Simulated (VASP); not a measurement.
# HgTe in VASP: settings compared, part 2 of 2

VASP 6.6.1. The steps go on from the part before.

## 3. Single point, HSE06 (uniaxial z strain -1.3%)

POSCAR

```
HgTe
1.0
    0.0000000000      3.2891578872      3.2450831715
    3.2891578872      0.0000000000      3.2450831715
    3.2891578872      3.2891578872      0.0000000000
Hg Te
1 1
Direct
    0.0000000000      0.0000000000      0.0000000000
    0.2500000000      0.2500000000      0.2500000000
```

INCAR.step1

```
PREC     = Accurate       # precision mode
ENCUT    = 400            # plane-wave cutoff, eV
EDIFF    = 1E-5           # SCF threshold, eV
ISMEAR   = -1             # smearing method
SIGMA    = 0.02           # smearing width, eV
LREAL    = F              # projectors in reciprocal space
LASPH    = T              # aspherical terms in the spheres
NELM     = 120            # most SCF steps
ALGO     = Normal         # electronic algorithm
ISIF     = 2              # what is computed and relaxed
LWAVE    = T              # write WAVECAR
NBANDS   = 16             # bands
GGA      = PE             # functional
GGA_COMPAT= F
```

INCAR.step2

```
PREC     = Accurate       # precision mode
ENCUT    = 400            # plane-wave cutoff, eV
EDIFF    = 1E-6           # SCF threshold, eV
ISMEAR   = -1             # smearing method
SIGMA    = 0.02           # smearing width, eV
LREAL    = F              # projectors in reciprocal space
LASPH    = T              # aspherical terms in the spheres
NELM     = 120            # most SCF steps
ALGO     = Normal         # electronic algorithm
ISIF     = 2              # what is computed and relaxed
LWAVE    = F              # write WAVECAR
LCHARG   = T              # write CHGCAR
GGA      = PE             # functional
LHFCALC  = T              # exact exchange
HFSCREEN = 0.2079         # screening, 1/A
PRECFOCK = Normal       
LELF     = T              # ELF
LVHAR    = T            
NBANDS   = 16             # bands
ISTART   = 1            
GGA_COMPAT= F
```

KPOINTS

```
Automatic mesh
0
Gamma
  4 4 4
```

Potentials or basis: VASP PAW PBE potentials, release 64 (Hg, Te).

Started as:

```bash
> cat potpaw_PBE.64/Hg/POTCAR potpaw_PBE.64/Te/POTCAR > POTCAR
> cp INCAR.step1 INCAR
> mpirun -np 1 vasp_std > vasp.out
> cp INCAR.step2 INCAR
> mpirun -np 1 vasp_std > vasp.out
```

OUTCAR:

```text
PREC = Accurate
   ENCUT = 400
   EDIFF = 1E-6
   ISMEAR = -1
   LREAL = F
   LASPH = T
   NELM = 120
   ISIF = 2
   GGA = PE
   LHFCALC = T
   HFSCREEN = 0.2079
   PRECFOCK = Normal
   ISTART = 1

 ion  position               nearest neighbor table
   1  0.000  0.000  0.000-   2 2.84   2 2.84   2 2.84   2 2.84
   2  0.250  0.250  0.250-   1 2.84   1 2.84   1 2.84   1 2.84

  LATTYP: Found a body centered tetragonal cell.
 ALAT       =     4.6515716929
 C/A-ratio  =     1.3952631006

  Lattice vectors:

 A1 = (   0.0000000000,  -3.2891578872,  -3.2450831715)
 A2 = (   0.0000000000,   3.2891578872,  -3.2450831715)
 A3 = (   3.2891578872,   0.0000000000,   3.2450831715)

Analysis of symmetry for initial positions (statically):
=====================================================================
 Subroutine PRICEL returns:
 Original cell was already a primitive cell.

 Routine SETGRP: Setting up the symmetry group for a
 body centered tetragonal supercell.

 Subroutine GETGRP returns: Found  8 space group operations
 (whereof  8 operations were pure point group operations)
 out of a pool of 16 trial point group operations.

The static configuration has the point symmetry D_2d.

Analysis of symmetry for dynamics (positions and initial velocities):
=====================================================================
 Subroutine PRICEL returns:
 Original cell was already a primitive cell.

 Routine SETGRP: Setting up the symmetry group for a
 body centered tetragonal supercell.

 Subroutine GETGRP returns: Found  8 space group operations
 (whereof  8 operations were pure point group operations)
[... 109 lines left out ...]
     AMIX     =   0.40;   BMIX     =  1.00
     AMIX_MAG =   1.60;   BMIX_MAG =  1.00
  volume/ion in A,a.u.               =      35.11       236.91
  Fermi-wavevector in a.u.,A,eV,Ry     =   1.039977  1.965272 14.715422  1.081553
  Thomas-Fermi vector in A             =   2.174532
   LORBIT       =      0    0 simple, 1 ext, 2 COOP (PROOUT), +10 PAW based schemes
   GGA     = PE    functional components
   LHFCALC =     T    Hartree Fock is set to
   PRECFOCK=normal    Normal, Fast or Accurate (Low or Medium for compatibility)
   ENCUT4O =  -1.0   cutoff for four orbital integrals eV
   NKREDX  =     1    reduce k-point grid by
   NKREDY  =     1    reduce k-point grid by
   NKREDZ  =     1    reduce k-point grid by
   AEXX    =    0.2500 exact exchange contribution
   HFSCREEN=    0.2079 screening length (either q_TF or 0.3 A-1)
   HFSCREENC=   0.2079 screening length for correlation (either q_TF or 0.3 A-1)
   ENCUTFOCK=  -1.0 apply spherical cutoff to Coloumb kernel
   IVDW    =     0    specifies the selected vdW correction
   LEPSILON=     F    determine dielectric tensor
   LRPA    =     F    only Hartree local field effects (RPA)
 non-spin polarized calculation
  energy-cutoff  :      400.00
  volume of cell :       70.21
 maximum number of plane-waves:      1291
  NGX = 24; NGY = 24; NGZ = 24

 number of electron      18.0000008 magnetization

 Free energy of the ion-electron system (eV)
  ---------------------------------------------------
  ext. energy  EPLUGINS =         0.00000000
  ---------------------------------------------------
  free energy    TOTEN  =        -4.66611476 eV

  energy without entropy =       -4.66549904  energy(sigma->0) =       -4.66580690

 E-fermi :   2.2707     XC(G=0):  -7.1467

 val. band max:        2.2214644993   @ k =   0.0000   0.0000   0.0000
 cond. band min:       2.3043195126   @ k =   0.0000   0.0000   0.0000
 fundamental gap:      0.0828550134
 Fermi energy:         2.2707144300

 k-point     1 :       0.0000    0.0000    0.0000
  band No.  band energies     occupation
      1     -10.4837      2.00000
      2      -5.9927      2.00000
      3      -5.9927      2.00000
      4      -5.9921      2.00000
      5      -5.5106      2.00000
      6      -5.5002      2.00000
[... 224 lines left out ...]
      3      -5.7413      2.00000
      4      -5.5574      2.00000
      5      -5.5169      2.00000
      6      -4.8809      2.00000
[... 8 lines left out ...]
     15      14.1192      0.00000
     16      14.1753      0.00000

------------------------ aborting loop because EDIFF is reached ----------------------------------------

  FORCE on cell =-STRESS in cart. coord.  units (eV):
  Direction    XX          YY          ZZ          XY          YZ          ZX
  --------------------------------------------------------------------------------------
  -------------------------------------------------------------------------------------
  Total        0.2676380      0.2676380      0.2905313      0.0000000     -0.0000000      0.0000000
  in kB        6.1070734      6.1070734      6.6294624      0.0000000     -0.0000000      0.0000000
  external PRESSURE =       6.2812030 kB  Pullay stress =       0.0000000 kB

 VOLUME and BASIS-vectors are now :
 -----------------------------------------------------------------------------
  energy-cutoff  :      400.00
  volume of cell :       70.21
      direct lattice vectors                 reciprocal lattice vectors
     0.000000000  3.289157887  3.245083172    -0.152014594  0.152014594  0.154079256
     3.289157887  0.000000000  3.245083172     0.152014594 -0.152014594  0.154079256
     3.289157887  3.289157887  0.000000000     0.152014594  0.152014594 -0.154079256

 POSITION                                       TOTAL-FORCE (eV/Angst)
 -----------------------------------------------------------------------------------
      0.00000      0.00000      0.00000        -0.000000     -0.000000      0.000000
      1.64458      1.64458      1.62254         0.000000      0.000000      0.000000
 -----------------------------------------------------------------------------------
    total drift:                                0.000004     -0.000005      0.000001

  FREE ENERGIE OF THE ION-ELECTRON SYSTEM (eV)
  ---------------------------------------------------
  free  energy   TOTEN  =        -4.6661147552 eV

  energy  without entropy=       -4.6654990368  energy(sigma->0) =       -4.66580690
```

OUTCAR.step1:

```text
PREC = Accurate
   ENCUT = 400
   EDIFF = 1E-5
   ISMEAR = -1
   LREAL = F
[... 455 lines left out ...]
      0.00000      0.00000      0.00000         0.000000      0.000000      0.000000
      1.64458      1.64458      1.62254        -0.000000     -0.000000     -0.000000
 -----------------------------------------------------------------------------------
    total drift:                                0.000000      0.000000      0.000000

  FREE ENERGIE OF THE ION-ELECTRON SYSTEM (eV)
  ---------------------------------------------------
  free  energy   TOTEN  =        -3.5458608157 eV

  energy  without entropy=       -3.5448405075  energy(sigma->0) =       -3.54535066
```

OSZICAR.step1:

```text
N       E                     dE             d eps       ncg     rms          rms(c)
DAV:   1     0.883589629631E+02    0.88359E+02   -0.69415E+03   424   0.783E+02
DAV:   2    -0.741823992245E+00   -0.89101E+02   -0.84042E+02   464   0.206E+02
DAV:   3    -0.373364529647E+01   -0.29918E+01   -0.29862E+01   520   0.393E+01
DAV:   4    -0.376295483587E+01   -0.29310E-01   -0.29308E-01   632   0.348E+00
DAV:   5    -0.376301510464E+01   -0.60269E-04   -0.60268E-04   552   0.149E-01    0.705E+00
DAV:   6    -0.355354406813E+01    0.20947E+00   -0.41313E-01   464   0.828E+00    0.564E+00
DAV:   7    -0.354613719347E+01    0.74069E-02   -0.10156E-01   488   0.210E+00    0.216E+00
DAV:   8    -0.354572436733E+01    0.41283E-03   -0.10354E-02   496   0.113E+00    0.522E-01
DAV:   9    -0.354580177031E+01   -0.77403E-04   -0.76747E-04   472   0.311E-01    0.115E-01
DAV:  10    -0.354584204490E+01   -0.40275E-04   -0.97649E-05   512   0.852E-02    0.472E-02
DAV:  11    -0.354586229608E+01   -0.20251E-04   -0.37541E-05   440   0.410E-02    0.305E-02
DAV:  12    -0.354586081569E+01    0.14804E-05   -0.39998E-06   408   0.146E-02
   1 F= -.35458608E+01 E0= -.35453507E+01  d E =-.102031E-02
```

It took 19 min on 1 thread of AMD EPYC 7R13, shared host; peak memory 0.28 GiB.

What came out:

```
Free energy            : -4.6661 eV
Pressure               : 0.6 GPa
Band gap on the k mesh : 0.08 eV
```

Caveat: the cell differs from its parent crystal (uniaxial z strain -1.3%); the PAW data sets were made with another functional, which shifts forces and pressure a little; spin-orbit coupling is left out, which moves the levels of the heavy elements.

## 4. Single point, HSE06 (strain along [111] +1.1%)

POSCAR

```
HgTe
1.0
    0.0245590456      3.3137169328      3.3137169328
    3.3137169328      0.0245590456      3.3137169328
    3.3137169328      3.3137169328      0.0245590456
Hg Te
1 1
Direct
    0.0006880562      0.0006880562      0.0006880562
    0.2493119438      0.2493119438      0.2493119438
```

INCAR.step1

```
PREC = Accurate
ENCUT = 400
EDIFF = 1E-5
ISMEAR = -1
SIGMA = 0.02
LREAL = False
LASPH = True
NELM = 120
ALGO = Normal
ISIF = 2
LWAVE = True
NBANDS = 16
GGA = PE
GGA_COMPAT = False
```

INCAR.step2

```
PREC = Accurate
ENCUT = 400
EDIFF = 1E-6
ISMEAR = -1
SIGMA = 0.02
LREAL = False
LASPH = True
NELM = 120
ALGO = Normal
ISIF = 2
LWAVE = False
LCHARG = True
GGA = PE
LHFCALC = True
HFSCREEN = 0.2079
PRECFOCK = Normal
LELF = True
LVHAR = True
NBANDS = 16
ISTART = 1
GGA_COMPAT = False
```

KPOINTS is that of step 3.

Potentials or basis: VASP PAW PBE potentials, release 64 (Hg, Te).

Started as:

```bash
> cat potpaw_PBE.64/Hg/POTCAR potpaw_PBE.64/Te/POTCAR > POTCAR
> cp INCAR.step1 INCAR
> mpirun -np 1 vasp_std > vasp.out
> cp INCAR.step2 INCAR
> mpirun -np 1 vasp_std > vasp.out
```

OUTCAR:

```text
PREC = Accurate
   ENCUT = 400
   EDIFF = 1E-6
   ISMEAR = -1
   LREAL = False
   LASPH = True
   NELM = 120
   ISIF = 2
   GGA = PE
   LHFCALC = True
   HFSCREEN = 0.2079
   PRECFOCK = Normal
   ISTART = 1

 ion  position               nearest neighbor table
   1  0.001  0.001  0.001-   2 2.86   2 2.86   2 2.86   2 2.86
   2  0.249  0.249  0.249-   1 2.86   1 2.86   1 2.86   1 2.86

  LATTYP: Found a trigonal (rhomboedric) cell.
 ALAT       =     4.6863677799
 COS(alpha) =     0.5073973936

  Lattice vectors:

 A1 = (   0.0245590456,   3.3137169328,   3.3137169328)
 A2 = (   3.3137169328,   0.0245590456,   3.3137169328)
 A3 = (   3.3137169328,   3.3137169328,   0.0245590456)

Analysis of symmetry for initial positions (statically):
=====================================================================
 Subroutine PRICEL returns:
 Original cell was already a primitive cell.

 Routine SETGRP: Setting up the symmetry group for a
 trigonal (rhombohedral) supercell.

 Subroutine GETGRP returns: Found  6 space group operations
 (whereof  6 operations were pure point group operations)
[... 156 lines left out ...]
  free energy    TOTEN  =        -4.66764644 eV

  energy without entropy =       -4.66667878  energy(sigma->0) =       -4.66716261

 E-fermi :   2.0285     XC(G=0):  -7.0598

 val. band max:        2.0269573332   @ k =   0.0000   0.0000   0.0000
 cond. band min:       3.3229763060   @ k =   0.5000   0.0000   0.0000
 fundamental gap:      1.2960189727
 Fermi energy:         2.0285000890

 k-point     1 :       0.0000    0.0000    0.0000
  band No.  band energies     occupation
      1     -10.5549      2.00000
      2      -6.1122      2.00000
      3      -6.1101      2.00000
      4      -6.1101      2.00000
      5      -5.6527      2.00000
      6      -5.6527      2.00000
[... 224 lines left out ...]
      3      -6.0020      2.00000
      4      -5.6373      2.00000
      5      -5.6373      2.00000
      6      -5.3473      2.00000
[... 8 lines left out ...]
     15      12.9567      0.00000
     16      12.9567      0.00000

------------------------ aborting loop because EDIFF is reached ----------------------------------------

  FORCE on cell =-STRESS in cart. coord.  units (eV):
  Direction    XX          YY          ZZ          XY          YZ          ZX
  --------------------------------------------------------------------------------------
  -------------------------------------------------------------------------------------
  Total       -0.1664691     -0.1664691     -0.1664691     -0.0592064     -0.0592064     -0.0592064
  in kB       -3.7061501     -3.7061501     -3.7061501     -1.3181283     -1.3181283     -1.3181283
  external PRESSURE =      -3.7061501 kB  Pullay stress =       0.0000000 kB

 VOLUME and BASIS-vectors are now :
 -----------------------------------------------------------------------------
  energy-cutoff  :      400.00
  volume of cell :       71.96
      direct lattice vectors                 reciprocal lattice vectors
     0.024559046  3.313716933  3.313716933    -0.152575829  0.151453358  0.151453358
     3.313716933  0.024559046  3.313716933     0.151453358 -0.152575829  0.151453358
     3.313716933  3.313716933  0.024559046     0.151453358  0.151453358 -0.152575829

 POSITION                                       TOTAL-FORCE (eV/Angst)
 -----------------------------------------------------------------------------------
      0.00458      0.00458      0.00458         0.004686      0.004686      0.004686
      1.65842      1.65842      1.65842        -0.004686     -0.004686     -0.004686
 -----------------------------------------------------------------------------------
    total drift:                               -0.000022      0.000001      0.000017

  FREE ENERGIE OF THE ION-ELECTRON SYSTEM (eV)
  ---------------------------------------------------
  free  energy   TOTEN  =        -4.6676464433 eV

  energy  without entropy=       -4.6666787759  energy(sigma->0) =       -4.66716261
```

It took 21 min on 1 thread of AMD EPYC 7R13, shared host; peak memory 0.29 GiB.

Results:

| Quantity | Value |
| --- | --- |
| Free energy | -4.6676 eV |
| Pressure | -0.4 GPa |
| Largest force | 0.008 eV/Å |
| Band gap on the k mesh | zero (filled and empty bands touch) |

Forces on the atoms (eV/Å):
```
Hg   0.005  0.005  0.005
Te  -0.005 -0.005 -0.005
```

Stress tensor (GPa, compression positive):
```
-0.37 -0.13 -0.13
-0.13 -0.37 -0.13
-0.13 -0.13 -0.37
```

Caveat: the k points lie up to 0.41 Å⁻¹ apart; the cell differs from its parent crystal (strain along [111] +1.1%); the PAW data sets were made with another functional, which shifts forces and pressure a little; spin-orbit coupling is left out, which moves the levels of the heavy elements.

## 5. The runs side by side

```csv
level,cell,k mesh,cutoff (eV),grid for exact exchange (PRECFOCK),share of exact exchange,screening parameter,gap on the mesh (eV),pressure (GPa),largest force (eV/Å)
PBE,"a = 4.686 Å, angles 59.5°, 2 atoms, strain along [111] +1.1%",6 × 6 × 6,500,-,-,-,none,0.9,0.01
HSE06,"a = 4.621, b = 4.621, c = 4.652 Å, angles 59.8, 59.8, 60.4°, 2 atoms, uniaxial z strain -1.3%",4 × 4 × 4,400,Normal,0.25,0.2079 1/Å,0.08,0.6,-
HSE06,"a = 4.686 Å, angles 59.5°, 2 atoms, strain along [111] +1.1%",4 × 4 × 4,400,Normal,0.25,0.2079 1/Å,none,-0.4,0.01
```

Alike in all rows: task single point; potentials or basis VASP PAW PBE potentials, release 64 (Hg, Te); no spin polarisation; smearing fermi-dirac 0.02 eV.

Caveats: some runs use coarse meshes; spin-orbit coupling is left out, which moves the levels of the heavy elements; the PAW data sets were made with another functional, which shifts forces and pressure a little (at least some runs); semilocal functionals underestimate gaps, and a narrow one can read as zero (at least some runs).

Total energies depend on the potentials used, so only differences within one code and one set of settings carry meaning.

The gap in the log of VASP goes by the Fermi energy; the results here count the filled bands.